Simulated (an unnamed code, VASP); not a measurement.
## NbCd3 in VASP and in the unnamed code

File INCAR:

```
PREC = Accurate
ENCUT = 520
EDIFF = 1E-6
ISMEAR = -1
SIGMA = 0.05
LREAL = F
LASPH = T
NELM = 100
ALGO = Fast
ISIF = 2
LWAVE = F
LCHARG = T
GGA = PS
LELF = T
LVHAR = T
NBANDS = 32
```

Contents of KPOINTS:

```
regular mesh
0
Gamma
  6 6 6
```

The input POSCAR:

```
NbCd3
1.0
    4.2150000000      0.0000000000      0.0000000000
    0.0000000000      4.2150000000      0.0000000000
    0.0000000000      0.0000000000      4.2150000000
Cd Nb
3 1
Direct
    0.5091940000      0.4963850000     -0.0189030000
    0.4918350000      0.0029060000      0.4987420000
    0.0017500000      0.4976670000      0.5085070000
    0.0089570000     -0.0075630000     -0.0073160000
```

File input.yaml:

```yaml
crystal:
  lattice:
    - [4.215, 0.0, 0.0]
    - [0.0, 4.215, 0.0]
    - [0.0, 0.0, 4.215]
  atoms:
    - { symbol: Cd, position: [0.509194, 0.496385, -0.018903] }
    - { symbol: Cd, position: [0.491835, 0.002906, 0.498742] }
    - { symbol: Cd, position: [0.00175, 0.497667, 0.508507] }
    - { symbol: Nb, position: [0.008957, -0.007563, -0.007316] }
hamiltonian:
  xc: pbesol
  pseudopotentials: { kind: paw }
kpoints:
  mp_grid: { grid: [6, 6, 6] }
scf:
  occupations: { method: fermi_dirac, width: 0.05 }
output:
  forces: true
  stress: true
  eigenvalues: true
  write_density: true
  write_potential: true
  elf: true
  volumetric_format: npy
```

Change from the starting cell: atoms moved at random, drawn with an rms of 0.05 Å.

Alike in both runs: task single point; functional PBEsol; k mesh 6 × 6 × 6; occupations fermi-dirac, width 0.05 eV; no spin polarisation.

```csv
,VASP,unnamed code
version,VASP 6.6.1,unnamed code
potentials or method,"VASP PAW PBE potentials, release 64 (Cd, Nb_sv)",unnamed-code PAW
plane-wave cutoff (eV),520,420
valence electrons in the cell,49,73
```

|  | VASP | unnamed code | unnamed code less VASP |
| --- | --- | --- | --- |
| gap on the k mesh at the Fermi level (eV) | none | none | - |
| pressure (GPa) | 2.3 | 1.7 | -0.55 |
| traceless stress, the component that is largest in VASP (GPa) | -0.18 | -0.17 | +0.006 |
| rms of the force components (eV/Å) | 0.307 | 0.300 | -0.0072 |

VASP's potentials were made for PBE, not for PBEsol. Atom by atom the forces differ by 0.008 eV/Å (rms over components). A gap of «none» marks a metal or a gap that the smearing closes. With one functional, cell and mesh, what is left measures potentials, basis and numerics. VASP's potentials hold 49 valence electrons a cell and the unnamed code's 73, so a difference there can come from the potentials and not from the codes.

Cost of the runs:

- unnamed code: 20 s of wall time on 2 threads of an Intel Xeon Platinum 8375C (Ice Lake), started by `dft run input.yaml --threads 2 --pin off --max-ram 5632MiB --backend cpu --events-out ev --progress --plain --runs-dir out`.

Each run was timed once on a host shared with other jobs, which can slow it. A run may also have computed things that aren't shown. The unnamed code was a development build.
